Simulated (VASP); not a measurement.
Al8O: relaxation of the atoms with PBEsol

The system is Al8O, a slab with vacuum.

```xyz
9
Lattice="2.8363 0.0000 0.0000 -1.4181 2.4563 0.0000 0.0000 0.0000 35.3138" Properties=species:S:1:pos:R:3 pbc="T T T"
Al    0.0000    1.6375    8.5000
Al    0.0000    0.0000   10.8305
Al    1.4181    0.8188   13.1611
Al    0.0000    0.0000   15.4916
Al    0.0000    1.6375   17.8037
Al    0.0000    0.0000   20.1443
Al    1.4181    0.8188   22.4875
Al    0.0000    0.0000   24.8655
O     0.0000    0.0000   26.7455
```

- Program: VASP 6.6.1
- Task: relaxation of the atoms
- Functional: PBEsol
- Potentials or basis: VASP PAW PBE potentials, release 64 (Al, O)
- Cutoff: 520 eV
- k mesh: 12 × 12 × 1
- Occupations: gaussian, width 0.1 eV
- Spin: no spin polarisation
- Dipole correction: yes
- Atoms held fixed (from 0): [0, 1, 2, 3]
- Further INCAR settings: ALGO = Normal; EDIFF = 1e-06; IBRION = 2; EDIFFG = -0.03; NSW = 90

The energy gained by relaxing is 41.0 meV/atom and the ionic steps are 49.

Step by step:
```
step  energy change (eV)  largest force on free atoms (eV/Å)  pressure (GPa)
   1              0.0000                              2.8910           -1.59
   3             -0.3200                              0.3436           -0.39
   5             -0.3288                              0.2757           -0.33
   7             -0.3251                              0.5269            0.05
   9             -0.3497                              0.4404           -0.36
  11             -0.3530                              0.2550           -0.28
  13             -0.3584                              0.1190           -0.15
  15             -0.3599                              0.1795           -0.08
  17             -0.3611                              0.0374           -0.12
  19             -0.3612                              0.1005           -0.14
  21             -0.3616                              0.0552           -0.12
  23             -0.3620                              0.0871           -0.08
  25             -0.3622                              0.1537           -0.04
  27             -0.3624                              0.1281           -0.03
  29             -0.3630                              0.0639           -0.05
  31             -0.3630                              0.0766           -0.05
  33             -0.3634                              0.0715           -0.08
  35             -0.3649                              0.0541            0.03
  37             -0.3662                              0.1101            0.13
  39             -0.3663                              0.3965            0.38
  41             -0.3675                              0.2083            0.26
  43             -0.3688                              0.1007            0.26
  45             -0.3692                              0.0435            0.25
  47             -0.3692                              0.0421            0.26
  49             -0.3693                              0.0279            0.24
```

Final structure:
```xyz
9
Lattice="2.8363 0.0000 0.0000 -1.4181 2.4563 0.0000 0.0000 0.0000 35.3138" Properties=species:S:1:pos:R:3 pbc="T T T"
Al    0.0000    1.6375    8.5000
Al    0.0000    0.0000   10.8305
Al    1.4181    0.8188   13.1611
Al    0.0000    0.0000   15.4916
Al    0.0000    1.6375   17.8080
Al    0.0000    0.0000   20.1310
Al    1.4181    0.8188   22.4448
Al    0.0000    0.0000   24.7024
O     0.0000    0.0000   26.3854
```

Levels at points of the mesh, in eV from the Fermi level:
| k point | band 12 | band 13 | band 14 | band 15 | band 16 | band 17 | band 18 | band 19 |
| --- | --- | --- | --- | --- | --- | --- | --- | --- |
| (0.00, 0.00, 0.00) | -1.06 | 0.39 | 0.39 | 0.48 | 2.16 | 3.63 | 4.58 | 5.64 |
| (0.50, 0.00, 0.00) | -2.45 | -2.18 | -1.64 | -1.17 | -0.33 | -0.23 | -0.22 | 1.00 |

Run time: 73 min on 1 thread of Intel(R) Xeon(R) Platinum 8488C (Sapphire Rapids), on a shared host, peak memory 0.45 GiB.

Caveat: the highest band is partly filled, so the run has too few bands; the PAW data sets were made with another functional, which shifts forces and pressure a little.
